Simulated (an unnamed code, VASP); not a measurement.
# GaSb in VASP and in the unnamed code

Contents of INCAR:

```
SYSTEM = GaSb
  PREC = Accurate
  ENCUT = 500
  EDIFF = 1E-7
  ISMEAR = 0
  SIGMA = 0.1
  LREAL = .False.
  LASPH = .True.
  NELM = 120
  ALGO = Normal
  ISIF = 3
  LWAVE = .False.
  LCHARG = .False.
  GGA = PE
  IVDW = 12
  IBRION = 2
  NSW = 70
  EDIFFG = -0.02
  GGA_COMPAT = .False.
  NELMIN = 4
```

Contents of KPOINTS:

```
Automatic mesh
0
Gamma
  16 16 16
  0 0 0
```

POSCAR

```
GaSb
1.0
    0.0000000000      3.0686040000      3.0686040000
    3.0686040000      0.0000000000      3.0686040000
    3.0686040000      3.0686040000      0.0000000000
Ga Sb
1 1
Direct
    0.0000000000      0.0000000000      0.0000000000
    0.7500000000      0.7500000000      0.7500000000
```

Input for the unnamed code:

```yaml
crystal:
  lattice:
    - [0.0, 3.068604, 3.068604]
    - [3.068604, 0.0, 3.068604]
    - [3.068604, 3.068604, 0.0]
  atoms:
    - { symbol: Ga, position: [0.0, 0.0, 0.0] }
    - { symbol: Sb, position: [0.75, 0.75, 0.75] }
basis:
  ecutwfc: 420
kpoints:
  mp_grid: { grid: [16, 16, 16] }
hamiltonian:
  xc: pbe
  dispersion: d3bj
scf:
  occupations: { method: gaussian, width: 0.1 }
output:
  forces: true
  stress: true
  eigenvalues: true
relax:
  adjacent_minimum: "off"
  f_tol: 0.02
  max_steps: 50
  cell: { stress_tol: 0.1 }
```

Alike in both runs: task relaxation of cell and atoms; functional PBE; dispersion D3(BJ); k mesh 16 × 16 × 16; occupations gaussian, width 0.1 eV; no spin polarisation.

```csv
,VASP,unnamed code
version,VASP 6.6.1,unnamed code
potentials or method,"VASP PAW PBE potentials, release 64 (Ga_d, Sb)","scalar-relativistic, plane waves, PAW"
plane-wave cutoff (eV),500,420
valence electrons in the cell,18,28
```

VASP gave:

| Property | Result |
| --- | --- |
| gap on the k mesh at the Fermi level, each at its own relaxed structure (eV) | none |
| relaxed volume (Å³/atom) | 28.81 |
| relaxed length of the cell vector where the two differ most in proportion (Å) | 4.335 |

Which values does the unnamed code return?

gap on the k mesh at the Fermi level, each at its own relaxed structure (eV): none; relaxed volume (Å³/atom): 28.74; relaxed length of the cell vector where the two differ most in proportion (Å): 4.332.

A gap of «none» marks a metal or a gap that the smearing closes. VASP's potentials hold 18 valence electrons a cell and the unnamed code's 28, so a difference there can come from the potentials and not from the codes.

Spin-orbit coupling is off throughout.

How long it took:

|  | VASP | unnamed code |
| --- | --- | --- |
| wall time | not given | 39 s |
| run on | 1 core | 1 thread |
| processor | Intel Xeon 8259CL | Arm Neoverse V2 |
| launch command | `mpirun -np 1 vasp_std > vasp.out` | `dft run input.yaml --threads 1 --pin off --max-ram 2560MiB --backend cpu --events-out ev --progress --plain --runs-dir out` |

Each time is that of a single run on a host shared with other jobs, which can slow it. The unnamed code's time covers its whole relaxation, of 3 steps. The unnamed code was a development build.
